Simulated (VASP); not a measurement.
**Si: elastic constants with r2SCAN**

Crystal: Si.

```
CELL_PARAMETERS angstrom
0.00000 2.61497 2.61497
2.61497 0.00000 2.61497
2.61497 2.61497 0.00000
ATOMIC_POSITIONS crystal
Si 0.25000 0.25000 0.25000
Si 0.00000 0.00000 0.00000
```

```yaml
Program: VASP 6.6.1
Task: elastic constants
Functional: r2SCAN
Potentials_or_basis: VASP PAW PBE potentials, release 64 (Si)
Cutoff: 600 eV
k_mesh: 8 × 8 × 8
Occupations: gaussian, width 0.01 eV
Spin: no spin polarisation
Dipole_correction: no
Ions_in_elastic_constants: relaxed
Further_INCAR_settings: ALGO = Normal; EDIFF = 1e-08; IBRION = 6; POTIM = 0.015; NSW = 1; ISIF = 3
```

* Elastic constants C11, C12, C44: 224, 120, 88 GPa
* Voigt bulk modulus: 155 GPa
* Highest phonon frequency at Γ: 582 cm⁻¹

Phonon frequencies in cm⁻¹ (negative: imaginary):
```csv
q point,frequencies
"(0.000, 0.000, 0.000)",0 0 0 582 582 582
```

Elastic tensor in Voigt notation (GPa, in the Cartesian axes of the cell as first typed):
```
224 120 120   0   0   0
120 224 120   0   0   0
120 120 224   0   0   0
  0   0   0  88   0   0
  0   0   0   0  88   0
  0   0   0   0   0  88
```

Clamped-ion elastic tensor (GPa):
```
224 120 120   0   0   0
120 224 120   0   0   0
120 120 224   0   0   0
  0   0   0 149   0   0
  0   0   0   0 149   0
  0   0   0   0   0 149
```

Wall time 16 min on 1 thread of Intel(R) Xeon(R) 6975P-C (Granite Rapids), on a shared host, peak memory 0.23 GiB.

Note on the elastic constants: the cell is under a pressure of 14.7 GPa, the mean of the first three numbers on the first "in kB" line of OUTCAR. With IBRION = 6, VASP's tables follow a convention in which the nine constants of the upper-left block (C11, C12, …, C33) lack the cell's pressure, while stability, moduli and sound speeds follow from the slopes of stress against strain, which include it. So 14.7 GPa was added to those nine, and the others, such as C44, are unchanged. That makes C11 224 GPa in place of 210, and the Voigt bulk modulus 155 GPa in place of 140.

Caveat: the cell is under stress, which shifts elastic constants; the PAW data sets were made with another functional, which shifts forces and pressure a little.
